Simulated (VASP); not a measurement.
# Mn (P6_3/mmc) in VASP: further runs

The runs below take Mn through single point, with PBEsol.

Program: VASP 6.6.1. These are calculated values, not measurements. Logs are shortened: lines on timing, memory, paths and dates and some standing lists are left out, and cuts for length are marked.

### 1 The cell of the first run

It takes space group P6_3/mmc (No. 194, hexagonal). The conventional cell has a = 2.422 Å, b = 2.422 Å, c = 7.811 Å, α = 90.00°, β = 90.00°, γ = 120.00°. Mn (site symmetry -3m) has 12 Mn at 2.40 to 2.42 Å within 3.2 Å. Mn (site symmetry -6m2) has 12 Mn at 2.40 to 2.42 Å within 3.2 Å.

### 2 Single point, PBEsol (volume scaled by 0.96)

INCAR

```
SYSTEM = Mn
ALGO     = Normal         ! electronic algorithm
EDIFF    = 1E-7           ! SCF threshold, eV
ENCUT    = 520            ! plane-wave cutoff, eV
GGA      = PS             ! functional
ISIF     = 2              ! what is computed and relaxed
ISMEAR   = -1             ! smearing method
LASPH    = .TRUE.         ! aspherical terms in the spheres
LCHARG   = .FALSE.        ! write CHGCAR
LREAL    = .FALSE.        ! projectors in reciprocal space
LWAVE    = .FALSE.        ! write WAVECAR
NBANDS   = 34             ! bands
NELM     = 80             ! most SCF steps
PREC     = Accurate       ! precision mode
SIGMA    = 0.1            ! smearing width, eV
```

KPOINTS

```
k-points
0
G
  16 16 5
  0 0 0
```

POSCAR

```
Mn
1.0
    2.4218654149      0.0000000000      0.0000000000
   -1.2109327074      2.0973969738      0.0000000000
    0.0000000000      0.0000000000      7.8106319333
Mn
4
Direct
    1.0000000000      0.0000000000      1.0000000000
    1.0000000000      0.0000000000      0.5000000000
    0.3333333333      0.6666666667      0.2500000000
    0.6666666667      0.3333333333      0.7500000000
```

Potentials or basis: VASP PAW PBE potentials, release 64 (Mn_pv).

The run is started by

```sh
> cat potpaw_PBE.64/Mn_pv/POTCAR > POTCAR
> mpirun -np 1 vasp_std > vasp.out
```

OUTCAR:

```text
SYSTEM = Mn
   EDIFF = 1E-7
   ENCUT = 520
   GGA = PS
   ISIF = 2
   ISMEAR = -1
   LASPH = .TRUE.
   LREAL = .FALSE.
   NELM = 80
   PREC = Accurate

 ion  position               nearest neighbor table
   1  0.000  0.000  0.000-   3 2.40   4 2.40   3 2.40   4 2.40   4 2.40   3 2.40
   2  0.000  0.000  0.500-   3 2.40   4 2.40   3 2.40   4 2.40   4 2.40   3 2.40
   3  0.333  0.667  0.250-   1 2.40   2 2.40   1 2.40   2 2.40   1 2.40   2 2.40
   4  0.667  0.333  0.750-   1 2.40   2 2.40   1 2.40   2 2.40   1 2.40   2 2.40

  LATTYP: Found a hexagonal cell.
 ALAT       =     2.4218654149
 C/A-ratio  =     3.2250478847

  Lattice vectors:

 A1 = (   2.4218654149,   0.0000000000,   0.0000000000)
 A2 = (  -1.2109327074,   2.0973969738,   0.0000000000)
 A3 = (   0.0000000000,   0.0000000000,   7.8106319333)

Analysis of symmetry for initial positions (statically):
=====================================================================
 Subroutine PRICEL returns:
 Original cell was already a primitive cell.

 Routine SETGRP: Setting up the symmetry group for a
 hexagonal supercell.

 Subroutine GETGRP returns: Found 24 space group operations
 (whereof 12 operations were pure point group operations)
 out of a pool of 24 trial point group operations.

The static configuration has the point symmetry D_3d.
 The point group associated with its full space group is D_6h.

Analysis of symmetry for dynamics (positions and initial velocities):
=====================================================================
 Subroutine PRICEL returns:
 Original cell was already a primitive cell.

 Routine SETGRP: Setting up the symmetry group for a
 hexagonal supercell.

 Subroutine GETGRP returns: Found 24 space group operations
 (whereof 12 operations were pure point group operations)
 out of a pool of 24 trial point group operations.

The dynamic configuration has the point symmetry D_3d.
 The point group associated with its full space group is D_6h.

 Subroutine INISYM returns: Found 24 space group operations
 (whereof 12 operations are pure point group operations),
 and found     1 'primitive' translations

----------------------------------------------------------------------------------------

                                     Primitive cell

  volume of cell :      39.6750

  direct lattice vectors                    reciprocal lattice vectors
     2.421865415  0.000000000  0.000000000     0.412904860  0.238390732  0.000000000
    -1.210932707  2.097396974  0.000000000     0.000000000  0.476781464  0.000000000
     0.000000000  0.000000000  7.810631933     0.000000000  0.000000000  0.128030614

  length of vectors
     2.421865415  2.421865415  7.810631933     0.476781464  0.476781464  0.128030614

  position of ions in fractional coordinates (direct lattice)
     0.000000000  0.000000000  0.000000000
     0.000000000  0.000000000  0.500000000
     0.333333333  0.666666667  0.250000000
     0.666666667  0.333333333  0.750000000

  ion indices of the primitive-cell ions
   primitive index   ion index
                 1           1
                 2           2
                 3           3
                 4           4

----------------------------------------------------------------------------------------

 KPOINTS: k-points

Automatic generation of k-mesh.
 Grid dimensions read from file:
 generate k-points for:   16   16    5

 Generating k-lattice:

  Cartesian coordinates                     Fractional coordinates (reciprocal lattice)
     0.025806554  0.014899421  0.000000000     0.062500000  0.000000000  0.000000000
     0.000000000  0.029798842  0.000000000     0.000000000  0.062500000  0.000000000
     0.000000000  0.000000000  0.025606123     0.000000000  0.000000000  0.200000000

  Length of vectors
     0.029798842  0.029798842  0.025606123

  Shift w.r.t. Gamma in fractional coordinates (k-lattice)
     0.000000000  0.000000000  0.000000000

 Subroutine IBZKPT returns following result:
 ===========================================

 Found     90 irreducible k-points:

 Following reciprocal coordinates:
            Coordinates               Weight
  0.000000  0.000000  0.000000      1.000000
  0.062500  0.000000  0.000000      6.000000
  0.125000  0.000000  0.000000      6.000000
  0.187500  0.000000  0.000000      6.000000
  0.250000  0.000000  0.000000      6.000000
  0.312500  0.000000  0.000000      6.000000
[... 16 lines left out ...]
  0.187500  0.187500  0.000000      6.000000
  0.250000  0.187500  0.000000     12.000000
 [... further k-points ...]
   k-points           NKPTS =     90   k-points in BZ     NKDIM =     90   number of bands    NBANDS=     34
   number of dos      NEDOS =    301   number of ions     NIONS =      4
   total plane-waves  NPLWV =  19440
   dimension x,y,z NGX =    18 NGY =   18 NGZ =   60
   dimension x,y,z NGXF=    36 NGYF=   36 NGZF=  120
   ions per type =               4
   NGX,Y,Z   is equivalent  to a cutoff of  12.36, 12.36, 12.77 a.u.
   NGXF,Y,Z  is equivalent  to a cutoff of  24.71, 24.71, 25.54 a.u.
 SYSTEM =  Mn
   PREC   = accura    normal or accurate (medium, high low for compatibility)
   ISTART =      0    job   : 0-new  1-cont  2-samecut
   ICHARG =      2    charge: 1-file 2-atom 10-const
   ISPIN  =      1    spin polarized calculation?
   LNONCOLLINEAR =      F non collinear calculations
   LSORBIT =      F    spin-orbit coupling
   LASPH  =      T    aspherical Exc in radial PAW
   ENCUT  =  520.0 eV  38.22 Ry    6.18 a.u.   4.50  4.50 14.52*2*pi/ulx,y,z
   NELM   =     80;   NELMIN=  2; NELMDL= -5     # of ELM steps
   EDIFF  = 0.1E-06   stopping-criterion for ELM
   LREAL  =      F    real-space projection
   EDIFFG = 0.1E-05   stopping-criterion for IOM
   NSW    =      0    number of steps for IOM
   IBRION =     -1    ionic relax: 0-MD 1-quasi-New 2-CG
   NFREE  =      0    steps in history (QN), initial steepest desc. (CG)
   ISIF   =      2    stress and relaxation
   ISYM   =      2    0-nonsym 1-usesym 2-fastsym
   POTIM  = 0.5000    time-step for ionic-motion
   TEBEG  =    0.0;   TEEND  =   0.0 temperature during run
   PSTRESS=    0.0 pullay stress
   NELECT =      52.0000    total number of electrons
   NUPDOWN=      -1.0000    fix difference up-down
   EMIN   =  10.00;   EMAX   =-10.00  energy-range for DOS
   EFERMI =   0.00;   METHOD = LEGACY
   ISMEAR =    -1;   SIGMA  =   0.10  broadening in eV -4-tet -1-fermi 0-gaus
   EFERMI_NEDOS =   21; number of points for ismear=-14 and -15
   IALGO  =     38    algorithm
   IMIX   =      4    mixing-type and parameters
     AMIX     =   0.40;   BMIX     =  1.00
     AMIX_MAG =   1.60;   BMIX_MAG =  1.00
  volume/ion in A,a.u.               =       9.92        66.94
  Fermi-wavevector in a.u.,A,eV,Ry     =   1.791583  3.385602 43.671582  3.209771
  Thomas-Fermi vector in A             =   2.854121
   LORBIT       =      0    0 simple, 1 ext, 2 COOP (PROOUT), +10 PAW based schemes
   GGA     = PS    functional components
   LHFCALC =     F    Hartree Fock is set to
   AEXX    =    0.0000 exact exchange contribution
   IVDW    =     0    specifies the selected vdW correction
   LEPSILON=     F    determine dielectric tensor
   LRPA    =     F    only Hartree local field effects (RPA)
 non-spin polarized calculation
  energy-cutoff  :      520.00
  volume of cell :       39.67
 maximum number of plane-waves:      1091
 NGX is ok and might be reduce to    18
   NGX =  9   NGY =  9   NGZ = 29

 number of electron      51.9999999 magnetization

 Free energy of the ion-electron system (eV)
  ---------------------------------------------------
  ext. energy  EPLUGINS =         0.00000000
  ---------------------------------------------------
  free energy    TOTEN  =       -38.84187068 eV

  energy without entropy =      -38.68565482  energy(sigma->0) =      -38.76376275

 E-fermi :  11.4457     XC(G=0): -14.6844

 val. band max:       11.4336240899   @ k =   0.3125   0.0000   0.0000
 cond. band min:      11.4473355674   @ k =   0.3125   0.2500   0.0000
 fundamental gap:      0.0137114776
 Fermi energy:        11.4456837507

 k-point     1 :       0.0000    0.0000    0.0000
  band No.  band energies     occupation
      1     -36.9177      2.00000
      2     -36.4528      2.00000
      3     -36.3780      2.00000
      4     -36.0386      2.00000
      5     -36.0386      2.00000
      6     -35.9726      2.00000
[... 26 lines left out ...]
     33      12.7299      0.00001
     34      12.7299      0.00001

 k-point     2 :       0.0625    0.0000    0.0000
  band No.  band energies     occupation
      1     -36.9049      2.00000
      2     -36.4560      2.00000
      3     -36.3826      2.00000
      4     -36.0664      2.00000
      5     -36.0477      2.00000
      6     -35.9935      2.00000
[... 26 lines left out ...]
     33      12.7178      0.00001
     34      12.7854      0.00000

 k-point     3 :       0.1250    0.0000    0.0000
  band No.  band energies     occupation
      1     -36.8676      2.00000
      2     -36.4692      2.00000
      3     -36.4018      2.00000
      4     -36.1433      2.00000
      5     -36.0729      2.00000
      6     -36.0485      2.00000
[... 26 lines left out ...]
     33      12.7271      0.00001
     34      12.9577      0.00000

 k-point     4 :       0.1875    0.0000    0.0000
  band No.  band energies     occupation
      1     -36.8096      2.00000
      2     -36.5032      2.00000
      3     -36.4519      2.00000
      4     -36.2534      2.00000
      5     -36.1569      2.00000
      6     -36.1159      2.00000
[... 26 lines left out ...]
     33      13.1217      0.00000
     34      13.2310      0.00000

 k-point     5 :       0.2500    0.0000    0.0000
  band No.  band energies     occupation
      1     -36.7402      2.00000
      2     -36.5644      2.00000
      3     -36.5440      2.00000
      4     -36.3777      2.00000
      5     -36.3009      2.00000
      6     -36.1698      2.00000
[... 621 lines left out ...]
 k-point    22 :       0.4375    0.1250    0.0000
  band No.  band energies     occupation
      1     -36.8313      2.00000
      2     -36.8255      2.00000
      3     -36.6636      2.00000
      4     -36.6420      2.00000
      5     -36.3831      2.00000
      6     -36.3393      2.00000
[... 26 lines left out ...]
     33      15.2899      0.00000
     34      16.2589      0.00000

 k-point    23 :       0.1875    0.1875    0.0000
  band No.  band energies     occupation
      1     -36.6498      2.00000
      2     -36.6362      2.00000
      3     -36.6302      2.00000
      4     -36.4790      2.00000
      5     -36.4543      2.00000
      6     -36.2669      2.00000
[... 26 lines left out ...]
     33      13.6140      0.00000
     34      14.2445      0.00000

 k-point    24 :       0.2500    0.1875    0.0000
  band No.  band energies     occupation
      1     -36.7077      2.00000
      2     -36.6962      2.00000
      3     -36.5618      2.00000
      4     -36.5597      2.00000
      5     -36.5244      2.00000
      6     -36.3236      2.00000
[... 26 lines left out ...]
     33      14.3813      0.00000
     34      15.1615      0.00000

 [... further k-points ...]
[... 5 lines left out ...]
  --------------------------------------------------------------------------------------
  -------------------------------------------------------------------------------------
  Total        3.4158700      3.4158700      3.3731404      0.0000000      0.0000000      0.0000000
  in kB      137.9415516    137.9415516    136.2160199      0.0000000      0.0000000      0.0000000
  external PRESSURE =     137.3663743 kB  Pullay stress =       0.0000000 kB

 VOLUME and BASIS-vectors are now :
 -----------------------------------------------------------------------------
  energy-cutoff  :      520.00
  volume of cell :       39.67
      direct lattice vectors                 reciprocal lattice vectors
     2.421865415  0.000000000  0.000000000     0.412904860  0.238390732  0.000000000
    -1.210932707  2.097396974  0.000000000     0.000000000  0.476781464  0.000000000
     0.000000000  0.000000000  7.810631933     0.000000000  0.000000000  0.128030614

 POSITION                                       TOTAL-FORCE (eV/Angst)
 -----------------------------------------------------------------------------------
      0.00000      0.00000      0.00000        -0.000000      0.000000     -0.000000
      0.00000      0.00000      3.90532        -0.000000      0.000000     -0.000000
     -0.00000      1.39826      1.95266         0.000000     -0.000000      0.000000
      1.21093      0.69913      5.85797        -0.000000      0.000000     -0.000000
 -----------------------------------------------------------------------------------
    total drift:                                0.000000     -0.000000      0.000000

  FREE ENERGIE OF THE ION-ELECTRON SYSTEM (eV)
  ---------------------------------------------------
  free  energy   TOTEN  =       -38.8418706814 eV

  energy  without entropy=      -38.6856548194  energy(sigma->0) =      -38.76376275
```

It took 79 s on 1 thread of Intel Xeon Platinum 8488C (Sapphire Rapids), shared host; peak memory 0.21 GiB.

Results:

- Free energy: -38.8419 eV
- Pressure: 13.7 GPa
- Band gap on the k mesh: zero (band 26 reaches 12.94 eV, above the bottom of band 27 at 10.48 eV)

Caveat: the PAW data sets were made with another functional, which shifts forces and pressure a little; the run has no spin polarisation. Spin polarisation is off, so any magnetic state and its effect on volume and gap are missing.

(Continued in part 2 of 2.)
